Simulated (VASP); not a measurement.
**KCl: single point with AM05**

Crystal: KCl.

```
CELL_PARAMETERS angstrom
3.83920 0.00000 0.00000
0.00000 3.83920 0.00000
0.00000 0.00000 3.83920
ATOMIC_POSITIONS crystal
K 0.00000 0.00000 0.00000
Cl 0.50000 0.50000 0.50000
```

```json
{
 "Program": "VASP 6.6.1",
 "Task": "single point",
 "Functional": "AM05",
 "Potentials or basis": "VASP PAW PBE potentials, release 64 (K_sv, Cl)",
 "Cutoff": "300 eV",
 "k mesh": "10 × 10 × 10",
 "Occupations": "tetrahedron, width 0.03 eV",
 "Spin": "no spin polarisation",
 "Tolerance level": "standard",
 "Purpose": "density of states",
 "K density": "6 × 6 × 6",
 "Further INCAR settings": "ALGO = Normal; EDIFF = 1e-06; NBANDS = 24"
}
```

* Band gap on the k mesh: 4.80 eV (least direct gap 5.01 eV)
* Valence electrons inside the program's atomic spheres: K 7.53; Cl 5.12

Levels at points of the mesh, in eV from the valence-band top:
```csv
k point,band 5,band 6,band 7,band 8,band 9,band 10,band 11,band 12
"(0.00, 0.00, 0.00)",-11.41,-0.20,-0.20,-0.20,4.80,6.56,6.56,10.61
"(0.50, 0.00, 0.00)",-11.25,-1.76,-0.21,-0.21,7.69,7.91,8.26,10.11
"(0.50, 0.50, 0.00)",-11.36,-1.20,-1.20,0.00,6.19,7.25,8.91,8.91
"(0.50, 0.50, 0.50)",-11.58,-1.32,-1.32,-1.32,8.81,8.81,8.81,9.86
```

Run time: 18 s on 1 thread of AMD EPYC 9R45 96-Core Processor (Zen 5), with other jobs on the host, peak memory 0.12 GiB.

 A k mesh can miss the band edges.
